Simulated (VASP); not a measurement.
# SiC in VASP: single point with PBE

Aim: the single point of SiC with PBE.

All numbers are computed with VASP 6.6.1; they aren't measurements. Logs are shortened: lines on timing, memory, paths and dates and some standing lists are left out, and cuts for length are marked.

**1. The cell of the first run**

The cell holds a slab with vacuum, 2 atoms: a = 3.097 Å, b = 3.097 Å, c = 22.386 Å, α = 90.00°, β = 90.00°, γ = 120.00°.

**2. Single point, PBE**

INCAR reads:

```
  PREC = Accurate
  ENCUT = 520
  EDIFF = 1E-6
  ISMEAR = 0
  SIGMA = 0.04
  LREAL = False
  LASPH = True
  NELM = 120
  ALGO = Normal
  ISIF = 2
  LWAVE = False
  LCHARG = True
  LDIPOL = True
  IDIPOL = 3
  DIPOL = 0.5 0.5 0.674
  GGA = PE
  LELF = True
  LVHAR = True
  LVACPOTAV = True
  NBANDS = 11
  GGA_COMPAT = False
  NELMDL = -8
```

KPOINTS reads:

```
regular mesh
0
Gamma
  12 12 1
```

POSCAR reads:

```
SiC
1.0
    3.0965760534      0.0000000000      0.0000000000
   -1.5482880267      2.6817135270      0.0000000000
    0.0000000000      0.0000000000     22.3859835854
Si C
1 1
Direct
    0.0000000000      1.0000000000      0.6712281380
    0.6666666667      0.3333333333      0.6762597840
```

Potentials or basis: VASP PAW PBE potentials, release 64 (Si, C).

Run with:

```
$ cat potpaw_PBE.64/Si/POTCAR potpaw_PBE.64/C/POTCAR > POTCAR
$ mpirun -np 1 vasp_std > vasp.out
```

OUTCAR:

```text
PREC = Accurate
   ENCUT = 520
   EDIFF = 1E-6
   ISMEAR = 0
   LREAL = False
   LASPH = True
   NELM = 120
   ISIF = 2
   GGA = PE
   NELMDL = -8

 ion  position               nearest neighbor table
   1  0.000  0.000  0.671-   2 1.79   2 1.79   2 1.79
   2  0.667  0.333  0.676-   1 1.79   1 1.79   1 1.79

  LATTYP: Found a hexagonal cell.
 ALAT       =     3.0965760534
 C/A-ratio  =     7.2292697481

  Lattice vectors:

 A1 = (   3.0965760534,   0.0000000000,   0.0000000000)
 A2 = (  -1.5482880267,   2.6817135270,   0.0000000000)
 A3 = (   0.0000000000,   0.0000000000,  22.3859835854)

Analysis of symmetry for initial positions (statically):
=====================================================================
 Subroutine PRICEL returns:
 Original cell was already a primitive cell.

 Routine SETGRP: Setting up the symmetry group for a
 hexagonal supercell.

 Subroutine GETGRP returns: Found  6 space group operations
 (whereof  6 operations were pure point group operations)
 out of a pool of 24 trial point group operations.

The static configuration has the point symmetry C_3v.

Analysis of symmetry for dynamics (positions and initial velocities):
=====================================================================
 Subroutine PRICEL returns:
 Original cell was already a primitive cell.

 Routine SETGRP: Setting up the symmetry group for a
 hexagonal supercell.

 Subroutine GETGRP returns: Found  6 space group operations
 (whereof  6 operations were pure point group operations)
 out of a pool of 24 trial point group operations.

The dynamic configuration has the point symmetry C_3v.

 Subroutine INISYM returns: Found  6 space group operations
 (whereof  6 operations are pure point group operations),
 and found     1 'primitive' translations

----------------------------------------------------------------------------------------

                                     Primitive cell

  volume of cell :     185.8961

  direct lattice vectors                    reciprocal lattice vectors
     3.096576053  0.000000000  0.000000000     0.322937329  0.186447954  0.000000000
    -1.548288027  2.681713527  0.000000000     0.000000000  0.372895908  0.000000000
     0.000000000  0.000000000 22.385983585     0.000000000  0.000000000  0.044670809

  length of vectors
     3.096576053  3.096576053 22.385983585     0.372895908  0.372895908  0.044670809

  position of ions in fractional coordinates (direct lattice)
     0.000000000  0.000000000  0.671228138
     0.666666667  0.333333333  0.676259784

  ion indices of the primitive-cell ions
   primitive index   ion index
                 1           1
                 2           2

----------------------------------------------------------------------------------------

 KPOINTS: regular mesh

Automatic generation of k-mesh.
 Grid dimensions read from file:
 generate k-points for:   12   12    1

 Generating k-lattice:

  Cartesian coordinates                     Fractional coordinates (reciprocal lattice)
     0.026911444  0.015537329  0.000000000     0.083333333  0.000000000  0.000000000
     0.000000000  0.031074659  0.000000000     0.000000000  0.083333333  0.000000000
     0.000000000  0.000000000  0.044670809     0.000000000  0.000000000  1.000000000

  Length of vectors
     0.031074659  0.031074659  0.044670809

  Shift w.r.t. Gamma in fractional coordinates (k-lattice)
     0.000000000  0.000000000  0.000000000

 Subroutine IBZKPT returns following result:
 ===========================================

 Found     19 irreducible k-points:

 Following reciprocal coordinates:
            Coordinates               Weight
  0.000000  0.000000  0.000000      1.000000
  0.083333  0.000000  0.000000      6.000000
  0.166667  0.000000  0.000000      6.000000
  0.250000  0.000000  0.000000      6.000000
  0.333333  0.000000  0.000000      6.000000
  0.416667  0.000000  0.000000      6.000000
[... 11 lines left out ...]
  0.333333  0.250000  0.000000     12.000000
  0.333333  0.333333  0.000000      2.000000
   k-points           NKPTS =     19   k-points in BZ     NKDIM =     19   number of bands    NBANDS=     11
   number of dos      NEDOS =    301   number of ions     NIONS =      2
   total plane-waves  NPLWV =  96768
   dimension x,y,z NGX =    24 NGY =   24 NGZ =  168
   dimension x,y,z NGXF=    48 NGYF=   48 NGZF=  336
   ions per type =               1   1
   NGX,Y,Z   is equivalent  to a cutoff of  12.88, 12.88, 12.48 a.u.
   NGXF,Y,Z  is equivalent  to a cutoff of  25.77, 25.77, 24.95 a.u.
 SYSTEM =  unknown system
   PREC   = accura    normal or accurate (medium, high low for compatibility)
   ISTART =      0    job   : 0-new  1-cont  2-samecut
   ICHARG =      2    charge: 1-file 2-atom 10-const
   ISPIN  =      1    spin polarized calculation?
   LNONCOLLINEAR =      F non collinear calculations
   LSORBIT =      F    spin-orbit coupling
   LASPH  =      T    aspherical Exc in radial PAW
   ENCUT  =  520.0 eV  38.22 Ry    6.18 a.u.   5.76  5.76 41.62*2*pi/ulx,y,z
   NELM   =    120;   NELMIN=  2; NELMDL= -8     # of ELM steps
   EDIFF  = 0.1E-05   stopping-criterion for ELM
   LREAL  =      F    real-space projection
   EDIFFG = 0.1E-04   stopping-criterion for IOM
   NSW    =      0    number of steps for IOM
   IBRION =     -1    ionic relax: 0-MD 1-quasi-New 2-CG
   NFREE  =      0    steps in history (QN), initial steepest desc. (CG)
   ISIF   =      2    stress and relaxation
   ISYM   =      2    0-nonsym 1-usesym 2-fastsym
   POTIM  = 0.5000    time-step for ionic-motion
   TEBEG  =    0.0;   TEEND  =   0.0 temperature during run
   PSTRESS=    0.0 pullay stress
   NELECT =       8.0000    total number of electrons
   NUPDOWN=      -1.0000    fix difference up-down
   EMIN   =  10.00;   EMAX   =-10.00  energy-range for DOS
   EFERMI =   0.00;   METHOD = LEGACY
   ISMEAR =     0;   SIGMA  =   0.04  broadening in eV -4-tet -1-fermi 0-gaus
   EFERMI_NEDOS =   21; number of points for ismear=-14 and -15
   IALGO  =     38    algorithm
   IMIX   =      4    mixing-type and parameters
     AMIX     =   0.40;   BMIX     =  1.00
     AMIX_MAG =   1.60;   BMIX_MAG =  1.00
  volume/ion in A,a.u.               =      92.95       627.24
  Fermi-wavevector in a.u.,A,eV,Ry     =   0.573695  1.084127  4.478037  0.329126
  Thomas-Fermi vector in A             =   1.615082
   LORBIT       =      0    0 simple, 1 ext, 2 COOP (PROOUT), +10 PAW based schemes
   GGA     = PE    functional components
   LHFCALC =     F    Hartree Fock is set to
   AEXX    =    0.0000 exact exchange contribution
   IVDW    =     0    specifies the selected vdW correction
   LEPSILON=     F    determine dielectric tensor
   LRPA    =     F    only Hartree local field effects (RPA)
 non-spin polarized calculation
 Gauss-broadening in eV      SIGMA  =   0.04
  energy-cutoff  :      520.00
  volume of cell :      185.90
 maximum number of plane-waves:      5033
 NGX is ok and might be reduce to    24
   NGX = 11   NGY = 11   NGZ = 83

 number of electron       8.0000000 magnetization

 dipolmoment           0.000000      0.000000      0.025670 electrons x Angstroem

 Free energy of the ion-electron system (eV)
  ---------------------------------------------------
  ext. energy  EPLUGINS =         0.00000000
  ---------------------------------------------------
  free energy    TOTEN  =       -14.01809846 eV

  energy without entropy =      -14.01809846  energy(sigma->0) =      -14.01809846

 E-fermi :  -3.3746     XC(G=0):  -1.9526

 val. band max:       -3.5649652421   @ k =   0.3333   0.3333   0.0000
 cond. band min:      -1.1248572127   @ k =   0.5000   0.0000   0.0000
 fundamental gap:      2.4401080294
 Fermi energy:        -3.3746495154

 k-point     1 :       0.0000    0.0000    0.0000
  band No.  band energies     occupation
      1     -17.2368      2.00000
      2      -7.3399      2.00000
      3      -4.8612      2.00000
      4      -4.8612      2.00000
      5      -0.6194      0.00000
      6       1.1432      0.00000
      7       1.4870      0.00000
      8       2.0737      0.00000
      9       2.3065      0.00000
     10       3.2586      0.00000
     11       3.8307      0.00000

 k-point     2 :       0.0833    0.0000    0.0000
  band No.  band energies     occupation
      1     -17.1227      2.00000
      2      -7.2206      2.00000
      3      -5.3655      2.00000
      4      -4.9970      2.00000
      5      -0.4357      0.00000
      6       1.2885      0.00000
      7       1.6266      0.00000
      8       2.2330      0.00000
      9       2.4421      0.00000
     10       3.3604      0.00000
     11       3.7661      0.00000

 k-point     3 :       0.1667    0.0000    0.0000
  band No.  band energies     occupation
      1     -16.7842      2.00000
      2      -6.8696      2.00000
      3      -6.5681      2.00000
      4      -5.3332      2.00000
      5      -0.0164      0.00000
      6       1.6832      0.00000
      7       2.0254      0.00000
      8       2.4414      0.00000
      9       2.7926      0.00000
     10       3.1421      0.00000
     11       3.8756      0.00000

 k-point     4 :       0.2500    0.0000    0.0000
  band No.  band energies     occupation
      1     -16.2353      2.00000
      2      -8.0513      2.00000
      3      -6.2887      2.00000
      4      -5.7308      2.00000
      5       0.3985      0.00000
      6       1.8318      0.00000
      7       2.2922      0.00000
      8       2.6687      0.00000
      9       3.0187      0.00000
     10       3.7024      0.00000
     11       3.9011      0.00000

 k-point     5 :       0.3333    0.0000    0.0000
  band No.  band energies     occupation
      1     -15.5123      2.00000
      2      -9.5387      2.00000
      3      -6.0774      2.00000
      4      -5.5314      2.00000
      5       0.3389      0.00000
      6       0.9457      0.00000
      7       2.5758      0.00000
      8       3.5500      0.00000
      9       3.8731      0.00000
     10       4.6705      0.00000
     11       4.7525      0.00000
[... 141 lines left out ...]
 k-point    16 :       0.4167    0.1667    0.0000
  band No.  band energies     occupation
      1     -14.0617      2.00000
      2     -11.1557      2.00000
      3      -7.8049      2.00000
      4      -3.9971      2.00000
      5      -1.0353      0.00000
      6       2.0403      0.00000
      7       4.4194      0.00000
      8       4.8939      0.00000
      9       5.9559      0.00000
     10       6.7893      0.00000
     11       6.9660      0.00000

 k-point    17 :       0.2500    0.2500    0.0000
  band No.  band energies     occupation
      1     -14.5142      2.00000
      2     -10.2371      2.00000
      3      -8.1914      2.00000
      4      -4.4692      2.00000
      5      -0.2795      0.00000
      6       2.8334      0.00000
      7       3.6486      0.00000
      8       4.5417      0.00000
      9       5.1163      0.00000
     10       5.5453      0.00000
     11       5.8071      0.00000

 k-point    18 :       0.3333    0.2500    0.0000
  band No.  band energies     occupation
      1     -13.9333      2.00000
      2     -10.8111      2.00000
      3      -8.7048      2.00000
      4      -3.8359      2.00000
      5      -0.9283      0.00000
      6       3.1603      0.00000
      7       3.6626      0.00000
      8       4.9579      0.00000
      9       6.2633      0.00000
     10       6.8620      0.00000
     11       6.9171      0.00000

 k-point    19 :       0.3333    0.3333    0.0000
  band No.  band energies     occupation
      1     -13.7031      2.00000
      2     -10.8048      2.00000
      3      -9.1881      2.00000
      4      -3.5650      2.00000
      5      -1.1033      0.00000
      6       3.1697      0.00000
      7       3.7802      0.00000
      8       5.4029      0.00000
      9       6.7493      0.00000
     10       7.8593      0.00000
     11       7.8853      0.00000

------------------------ aborting loop because EDIFF is reached ----------------------------------------

  FORCE on cell =-STRESS in cart. coord.  units (eV):
  Direction    XX          YY          ZZ          XY          YZ          ZX
  --------------------------------------------------------------------------------------
  -------------------------------------------------------------------------------------
  Total       -0.0622431     -0.0622431     -0.0768500      0.0000000      0.0000000     -0.0000000
  in kB       -0.5364527     -0.5364527     -0.6623446      0.0000000      0.0000000     -0.0000000
  external PRESSURE =      -0.5784166 kB  Pullay stress =       0.0000000 kB

 VOLUME and BASIS-vectors are now :
 -----------------------------------------------------------------------------
  energy-cutoff  :      520.00
  volume of cell :      185.90
      direct lattice vectors                 reciprocal lattice vectors
     3.096576053  0.000000000  0.000000000     0.322937329  0.186447954  0.000000000
    -1.548288027  2.681713527  0.000000000     0.000000000  0.372895908  0.000000000
     0.000000000  0.000000000 22.385983585     0.000000000  0.000000000  0.044670809

 POSITION                                       TOTAL-FORCE (eV/Angst)
 -----------------------------------------------------------------------------------
      0.00000      0.00000     15.02610         0.000000     -0.000000      0.632067
      1.54829      0.89390     15.13874        -0.000000      0.000000     -0.632067
 -----------------------------------------------------------------------------------
    total drift:                                0.000000      0.000000     -0.000094

  FREE ENERGIE OF THE ION-ELECTRON SYSTEM (eV)
  ---------------------------------------------------
  free  energy   TOTEN  =       -14.0180984617 eV

  energy  without entropy=      -14.0180984617  energy(sigma->0) =      -14.01809846

 vacuum level on the upper side and lower side of the slab         1.757         1.197
```

It took 76 s on 1 thread of AMD EPYC 7R32 (Zen 2), shared host; peak memory 0.26 GiB.

Results:

```yaml
Free_energy: -14.0181 eV
Largest_force: 0.632 eV/Å
Band_gap_on_the_k_mesh: 2.44 eV (least direct gap 2.46 eV)
```

Forces in eV/Å, atoms in the order of the input:
```
Si   0.000  0.000  0.632
C    0.000  0.000 -0.632
```

Levels at points of the mesh, in eV from the valence-band top:
```
           k point  band 1  band 2  band 3  band 4  band 5  band 6  band 7  band 8
(0.00, 0.00, 0.00)  -13.67   -3.77   -1.30   -1.30    2.95    4.71    5.05    5.64
(0.50, 0.00, 0.00)  -10.73   -7.85   -2.82   -0.70    2.44    3.86    8.08    8.81
```
